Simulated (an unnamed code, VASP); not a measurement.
## InP in VASP and in the unnamed code

```xyz
4
Lattice="4.2025 0.0000 0.0000 -2.1012 3.6395 0.0000 0.0000 0.0000 18.5081" Properties=species:S:1:pos:R:3 pbc="T T T"
In    0.0000    2.4263    5.0040
In   -0.7004    4.4482    9.5681
P     2.1012    1.2132    4.5000
P     1.4008    3.2351    9.0640
```

Alike in both runs: task single point; functional PBE; dispersion D3(BJ); k mesh 9 × 9 × 1; occupations gaussian, width 0.05 eV; no spin polarisation.

```csv
,VASP,unnamed code
version,VASP 6.6.1,unnamed code
potentials or method,"VASP PAW PBE potentials, release 64 (In_d, P), cutoff 400 eV","scalar-relativistic, plane waves, PAW"
valence electrons in the cell,36,36
```

|  | VASP | unnamed code | unnamed code less VASP |
| --- | --- | --- | --- |
| gap on the k mesh at the Fermi level (eV) | 0.28 | 0.27 | -0.017 |
| least direct gap on the mesh (eV) | 0.42 | 0.42 | -0.004 |
| rms of the force components (eV/Å) | 0.045 | 0.045 | +0.0005 |

Time and hardware:

|  | VASP | unnamed code |
| --- | --- | --- |
| wall time | not given | 23 s |
| run on | 1 core | 1 thread |
| processor | Intel Xeon 6975P-C | Arm Neoverse N1 |
| launch command | `mpirun -np 1 vasp_std > vasp.out` | `dft run input.yaml --threads 1 --pin off --max-ram 3072MiB --backend cpu --events-out ev --progress --plain --runs-dir out` |

Each time is that of a single run on a host shared with other jobs, which can slow it. A run may also have computed things that aren't shown. The unnamed code was a development build. These times show the scale of the cost.
